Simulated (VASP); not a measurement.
# BN (P6_3/mmc) in VASP: single point with r2SCAN

Aim: the single point of BN with r2SCAN.

All numbers are computed with VASP 6.6.1; they aren't measurements. Logs are shortened: lines on timing, memory, paths and dates and some standing lists are left out, and cuts for length are marked.

### Step 1. The cell of the first run

Symmetry: P6_3/mmc, No. 194, hexagonal system. The conventional cell has a = 2.501 Å, b = 2.501 Å, c = 6.872 Å, α = 90.00°, β = 90.00°, γ = 120.00°. Within 1.9 Å of B (site symmetry -6m2) lie 3 N at 1.44 Å. Within 1.9 Å of N (site symmetry -6m2) lie 3 B at 1.44 Å.

### Step 2. Single point, r2SCAN

File POSCAR:

```
BN
1.0
    2.5009401901      0.0000000000      0.0000000000
   -1.2504700951      2.1658777380      0.0000000000
    0.0000000000      0.0000000000      6.8721219755
B N
2 2
Direct
    0.3333333333      0.6666666667      0.2500000000
    0.6666666667      0.3333333333      0.7500000000
    0.3333333333      0.6666666667      0.7500000000
    0.6666666667      0.3333333333      0.2500000000
```

File INCAR.step1:

```
SYSTEM = BN
PREC = Accurate
ENCUT = 520
ISMEAR = -1
SIGMA = 0.1
LREAL = .FALSE.
LASPH = .TRUE.
NELM = 80
NBANDS = 16
GGA = PE
ALGO = Normal
EDIFF = 1E-4
LWAVE = .TRUE.
LCHARG = .FALSE.
```

File INCAR.step2:

```
SYSTEM = BN
PREC = Accurate
ENCUT = 520
EDIFF = 1E-7
ISMEAR = -1
SIGMA = 0.1
LREAL = .FALSE.
LASPH = .TRUE.
NELM = 80
ALGO = Normal
ISIF = 2
LWAVE = .FALSE.
LCHARG = .TRUE.
METAGGA = R2SCAN
LMIXTAU = .TRUE.
LELF = .TRUE.
LVHAR = .TRUE.
NBANDS = 16
ISTART = 1
```

File KPOINTS:

```
Automatic mesh
0
G
  16 16 6
  0 0 0
```

Potentials or basis: VASP PAW PBE potentials, release 64 (B, N).

Launch:

```sh
$ cat potpaw_PBE.64/B/POTCAR potpaw_PBE.64/N/POTCAR > POTCAR
$ cp INCAR.step1 INCAR
$ mpirun -np 1 vasp_std > vasp.out
$ cp INCAR.step2 INCAR
$ mpirun -np 1 vasp_std > vasp.out
```

OUTCAR:

```text
SYSTEM = BN
   PREC = Accurate
   ENCUT = 520
   EDIFF = 1E-7
   ISMEAR = -1
   LREAL = .FALSE.
   LASPH = .TRUE.
   NELM = 80
   ISIF = 2
   METAGGA = R2SCAN
   ISTART = 1

 ion  position               nearest neighbor table
   1  0.333  0.667  0.250-   4 1.44   4 1.44   4 1.44
   2  0.667  0.333  0.750-   3 1.44   3 1.44   3 1.44
   3  0.333  0.667  0.750-   2 1.44   2 1.44   2 1.44
   4  0.667  0.333  0.250-   1 1.44   1 1.44   1 1.44

  LATTYP: Found a hexagonal cell.
 ALAT       =     2.5009401901
 C/A-ratio  =     2.7478154027

  Lattice vectors:

 A1 = (   2.5009401901,   0.0000000000,   0.0000000000)
 A2 = (  -1.2504700951,   2.1658777380,   0.0000000000)
 A3 = (   0.0000000000,   0.0000000000,   6.8721219755)

Analysis of symmetry for initial positions (statically):
=====================================================================
 Subroutine PRICEL returns:
 Original cell was already a primitive cell.

 Routine SETGRP: Setting up the symmetry group for a
 hexagonal supercell.

 Subroutine GETGRP returns: Found 24 space group operations
 (whereof 12 operations were pure point group operations)
 out of a pool of 24 trial point group operations.

The static configuration has the point symmetry D_3d.
 The point group associated with its full space group is D_6h.

Analysis of symmetry for dynamics (positions and initial velocities):
=====================================================================
 Subroutine PRICEL returns:
 Original cell was already a primitive cell.

 Routine SETGRP: Setting up the symmetry group for a
 hexagonal supercell.

 Subroutine GETGRP returns: Found 24 space group operations
 (whereof 12 operations were pure point group operations)
 out of a pool of 24 trial point group operations.

The dynamic configuration has the point symmetry D_3d.
 The point group associated with its full space group is D_6h.

 Subroutine INISYM returns: Found 24 space group operations
 (whereof 12 operations are pure point group operations),
 and found     1 'primitive' translations

----------------------------------------------------------------------------------------

                                     Primitive cell

  volume of cell :      37.2244

  direct lattice vectors                    reciprocal lattice vectors
     2.500940190  0.000000000  0.000000000     0.399849626  0.230853289  0.000000000
    -1.250470095  2.165877738  0.000000000     0.000000000  0.461706579  0.000000000
     0.000000000  0.000000000  6.872121975     0.000000000  0.000000000  0.145515461

  length of vectors
     2.500940190  2.500940190  6.872121975     0.461706579  0.461706579  0.145515461

  position of ions in fractional coordinates (direct lattice)
     0.333333333  0.666666667  0.250000000
     0.666666667  0.333333333  0.750000000
     0.333333333  0.666666667  0.750000000
     0.666666667  0.333333333  0.250000000

  ion indices of the primitive-cell ions
   primitive index   ion index
                 1           1
                 2           2
                 3           3
                 4           4

----------------------------------------------------------------------------------------

 KPOINTS: Automatic mesh

Automatic generation of k-mesh.
 Grid dimensions read from file:
 generate k-points for:   16   16    6

 Generating k-lattice:

  Cartesian coordinates                     Fractional coordinates (reciprocal lattice)
     0.024990602  0.014428331  0.000000000     0.062500000  0.000000000  0.000000000
     0.000000000  0.028856661  0.000000000     0.000000000  0.062500000  0.000000000
     0.000000000  0.000000000  0.024252577     0.000000000  0.000000000  0.166666667

  Length of vectors
     0.028856661  0.028856661  0.024252577

  Shift w.r.t. Gamma in fractional coordinates (k-lattice)
     0.000000000  0.000000000  0.000000000

 Subroutine IBZKPT returns following result:
 ===========================================

 Found    120 irreducible k-points:

 Following reciprocal coordinates:
            Coordinates               Weight
  0.000000  0.000000  0.000000      1.000000
  0.062500  0.000000  0.000000      6.000000
  0.125000  0.000000  0.000000      6.000000
  0.187500  0.000000  0.000000      6.000000
  0.250000  0.000000  0.000000      6.000000
  0.312500  0.000000  0.000000      6.000000
[... 16 lines left out ...]
  0.187500  0.187500  0.000000      6.000000
  0.250000  0.187500  0.000000     12.000000
 [... further k-points ...]
   k-points           NKPTS =    120   k-points in BZ     NKDIM =    120   number of bands    NBANDS=     16
   number of dos      NEDOS =    301   number of ions     NIONS =      4
   total plane-waves  NPLWV =  21600
   dimension x,y,z NGX =    20 NGY =   20 NGZ =   54
   dimension x,y,z NGXF=    40 NGYF=   40 NGZF=  108
   ions per type =               2   2
   NGX,Y,Z   is equivalent  to a cutoff of  13.29, 13.29, 13.06 a.u.
   NGXF,Y,Z  is equivalent  to a cutoff of  26.59, 26.59, 26.13 a.u.
 SYSTEM =  BN
   PREC   = accura    normal or accurate (medium, high low for compatibility)
   ISTART =      1    job   : 0-new  1-cont  2-samecut
   ICHARG =      0    charge: 1-file 2-atom 10-const
   ISPIN  =      1    spin polarized calculation?
   LNONCOLLINEAR =      F non collinear calculations
   LSORBIT =      F    spin-orbit coupling
   LASPH  =      T    aspherical Exc in radial PAW
   ENCUT  =  520.0 eV  38.22 Ry    6.18 a.u.   4.65  4.65 12.78*2*pi/ulx,y,z
   NELM   =     80;   NELMIN=  2; NELMDL=  0     # of ELM steps
   EDIFF  = 0.1E-06   stopping-criterion for ELM
   LREAL  =      F    real-space projection
   EDIFFG = 0.1E-05   stopping-criterion for IOM
   NSW    =      0    number of steps for IOM
   IBRION =     -1    ionic relax: 0-MD 1-quasi-New 2-CG
   NFREE  =      0    steps in history (QN), initial steepest desc. (CG)
   ISIF   =      2    stress and relaxation
   ISYM   =      2    0-nonsym 1-usesym 2-fastsym
   POTIM  = 0.5000    time-step for ionic-motion
   TEBEG  =    0.0;   TEEND  =   0.0 temperature during run
   PSTRESS=    0.0 pullay stress
   NELECT =      16.0000    total number of electrons
   NUPDOWN=      -1.0000    fix difference up-down
   EMIN   =  10.00;   EMAX   =-10.00  energy-range for DOS
   EFERMI =   0.00;   METHOD = LEGACY
   ISMEAR =    -1;   SIGMA  =   0.10  broadening in eV -4-tet -1-fermi 0-gaus
   EFERMI_NEDOS =   21; number of points for ismear=-14 and -15
   IALGO  =     38    algorithm
   IMIX   =      4    mixing-type and parameters
     AMIX     =   0.40;   BMIX     =  1.00
     AMIX_MAG =   1.60;   BMIX_MAG =  1.00
  volume/ion in A,a.u.               =       9.31        62.80
  Fermi-wavevector in a.u.,A,eV,Ry     =   1.235489  2.334735 20.768374  1.526432
  Thomas-Fermi vector in A             =   2.370136
   LORBIT       =      0    0 simple, 1 ext, 2 COOP (PROOUT), +10 PAW based schemes
   METAGGA = R2SCAN    functional components
   LHFCALC =     F    Hartree Fock is set to
   AEXX    =    0.0000 exact exchange contribution
   IVDW    =     0    specifies the selected vdW correction
   LEPSILON=     F    determine dielectric tensor
   LRPA    =     F    only Hartree local field effects (RPA)
 non-spin polarized calculation
  energy-cutoff  :      520.00
  volume of cell :       37.22
 maximum number of plane-waves:      1034
 NGX is ok and might be reduce to    20

 number of electron      16.0000000 magnetization

 Free energy of the ion-electron system (eV)
  ---------------------------------------------------
  ext. energy  EPLUGINS =         0.00000000
  ---------------------------------------------------
  free energy    TOTEN  =       -38.59611820 eV

  energy without entropy =      -38.59611820  energy(sigma->0) =      -38.59611820

 E-fermi :   3.9542     XC(G=0): -10.5140

 val. band max:        1.7891331687   @ k =   0.3125   0.3125   0.0000
 cond. band min:       6.6822355465   @ k =   0.5000   0.0000   0.0000
 fundamental gap:      4.8931023778
 Fermi energy:         3.9541720366

 k-point     1 :       0.0000    0.0000    0.0000
  band No.  band energies     occupation
      1     -17.0291      2.00000
      2     -16.8069      2.00000
      3      -4.4954      2.00000
      4      -2.6464      2.00000
      5       0.4064      2.00000
      6       0.4064      2.00000
[... 8 lines left out ...]
     15      14.6625      0.00000
     16      16.0623      0.00000

 k-point     2 :       0.0625    0.0000    0.0000
  band No.  band energies     occupation
      1     -16.9493      2.00000
      2     -16.7291      2.00000
      3      -4.3861      2.00000
      4      -2.5465      2.00000
      5       0.0689      2.00000
      6       0.0922      2.00000
[... 8 lines left out ...]
     15      14.9668      0.00000
     16      15.7513      0.00000

 k-point     3 :       0.1250    0.0000    0.0000
  band No.  band energies     occupation
      1     -16.7125      2.00000
      2     -16.4983      2.00000
      3      -4.0604      2.00000
      4      -2.2500      2.00000
      5      -0.8453      2.00000
      6      -0.8232      2.00000
[... 8 lines left out ...]
     15      15.5611      0.00000
     16      15.7218      0.00000

 k-point     4 :       0.1875    0.0000    0.0000
  band No.  band energies     occupation
      1     -16.3267      2.00000
      2     -16.1229      2.00000
      3      -3.5258      2.00000
      4      -2.1231      2.00000
      5      -2.0930      2.00000
      6      -1.7681      2.00000
[... 8 lines left out ...]
     15      16.9831      0.00000
     16      17.0781      0.00000
[... 324 lines left out ...]
 k-point    22 :       0.4375    0.1250    0.0000
  band No.  band energies     occupation
      1     -13.6059      2.00000
      2     -13.5550      2.00000
      3      -7.3243      2.00000
      4      -7.2668      2.00000
      5      -3.4015      2.00000
      6      -3.3461      2.00000
[... 8 lines left out ...]
     15      16.5988      0.00000
     16      20.5964      0.00000

 k-point    23 :       0.1875    0.1875    0.0000
  band No.  band energies     occupation
      1     -15.0511      2.00000
      2     -14.8878      2.00000
      3      -4.6437      2.00000
      4      -4.6426      2.00000
      5      -2.8306      2.00000
      6      -2.7871      2.00000
[... 8 lines left out ...]
     15      16.5498      0.00000
     16      18.0094      0.00000

 k-point    24 :       0.2500    0.1875    0.0000
  band No.  band energies     occupation
      1     -14.4492      2.00000
      2     -14.3123      2.00000
      3      -5.6132      2.00000
      4      -5.5835      2.00000
      5      -3.5254      2.00000
      6      -3.4779      2.00000
[... 8 lines left out ...]
     15      17.0010      0.00000
     16      18.9263      0.00000

 [... further k-points ...]
[... 5 lines left out ...]
  --------------------------------------------------------------------------------------
  -------------------------------------------------------------------------------------
  Total        0.1598242      0.1598242     -0.0550140     -0.0000000      0.0000000      0.0000000
  in kB        6.8789953      6.8789953     -2.3678599     -0.0000000      0.0000000      0.0000000
  external PRESSURE =       3.7967102 kB  Pullay stress =       0.0000000 kB

 VOLUME and BASIS-vectors are now :
 -----------------------------------------------------------------------------
  energy-cutoff  :      520.00
  volume of cell :       37.22
      direct lattice vectors                 reciprocal lattice vectors
     2.500940190  0.000000000  0.000000000     0.399849626  0.230853289  0.000000000
    -1.250470095  2.165877738  0.000000000     0.000000000  0.461706579  0.000000000
     0.000000000  0.000000000  6.872121975     0.000000000  0.000000000  0.145515461

 POSITION                                       TOTAL-FORCE (eV/Angst)
 -----------------------------------------------------------------------------------
     -0.00000      1.44392      1.71803        -0.000000      0.000000      0.000000
      1.25047      0.72196      5.15409         0.000000      0.000000      0.000000
     -0.00000      1.44392      5.15409         0.000000     -0.000000     -0.000000
      1.25047      0.72196      1.71803        -0.000000      0.000000     -0.000000
 -----------------------------------------------------------------------------------
    total drift:                               -0.000000      0.000000      0.000000

  FREE ENERGIE OF THE ION-ELECTRON SYSTEM (eV)
  ---------------------------------------------------
  free  energy   TOTEN  =       -38.5961181958 eV

  energy  without entropy=      -38.5961181957  energy(sigma->0) =      -38.59611820
```

It took 2.6 min on 1 thread of AMD EPYC 9R45 (Zen 5), shared host; peak memory 0.16 GiB.

What came out:

```
Free energy            : -38.5961 eV
Pressure               : 0.4 GPa
Band gap on the k mesh : 4.89 eV (least direct gap 5.40 eV)
```

Stress tensor (GPa, compression positive):
```
 0.69  0.00  0.00
 0.00  0.69  0.00
 0.00  0.00 -0.24
```

Caveat: the PAW data sets were made with another functional, which shifts forces and pressure a little. A k mesh can miss the band edges.
